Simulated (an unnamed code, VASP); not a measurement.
# Hf4H3 in VASP and in the unnamed code

```
Hf H
1.0
     4.59735    0.00000    0.00000
     0.00000    4.59735    0.00000
     0.00000    0.00000    4.68955
Hf H
4 3
Direct
  0.25614 0.25614 0.26073
  0.74386 0.74386 0.26073
  0.74386 0.25614 0.73927
  0.25614 0.74386 0.73927
  0.00000 0.00000 0.00000
  0.00000 0.00000 0.50000
  0.50000 0.50000 0.00000
```

Alike in both runs: task relaxation of cell and atoms; functional PBE; k mesh 8 × 8 × 8; occupations gaussian, width 0.1 eV; no spin polarisation.

|  | VASP | unnamed code |
| --- | --- | --- |
| version | VASP 6.6.1 | unnamed code |
| potentials or method | VASP PAW PBE potentials, release 64 (Hf_pv, H) | scalar-relativistic, plane waves, PAW |
| plane-wave cutoff (eV) | 600 | 420 |
| valence electrons in the cell | 43 | 107 |

|  | VASP | unnamed code | unnamed code less VASP |
| --- | --- | --- | --- |
| gap on the k mesh at the Fermi level, each at its own relaxed structure (eV) | none | none | - |
| relaxed volume (Å³/atom) | 14.09 | 14.16 | +0.067 |
| relaxed length of the cell vector where the two differ most in proportion (Å) | 4.677 | 4.686 | +0.0092 |

A gap of «none» marks a metal or a gap that the smearing closes. VASP's potentials hold 43 valence electrons a cell and the unnamed code's 107, so a difference there can come from the potentials and not from the codes.

Neither program's run includes spin-orbit coupling.

Time and hardware:

|  | VASP | unnamed code |
| --- | --- | --- |
| wall time | not given | 102 s |
| run on | 1 core | 3 threads |
| processor | Intel Xeon Platinum 8488C (Sapphire Rapids) | Arm Neoverse V2 |
| launch command | `mpirun -np 1 vasp_std > vasp.out` | `dft run input.yaml --threads 3 --pin off --max-ram 7680MiB --backend cpu --events-out ev --progress --plain --runs-dir out` |

Each time is that of a single run on a host shared with other jobs, which can slow it. The unnamed code's time covers its whole relaxation, of 6 steps. The unnamed code was a development build. These times show the scale of the cost.
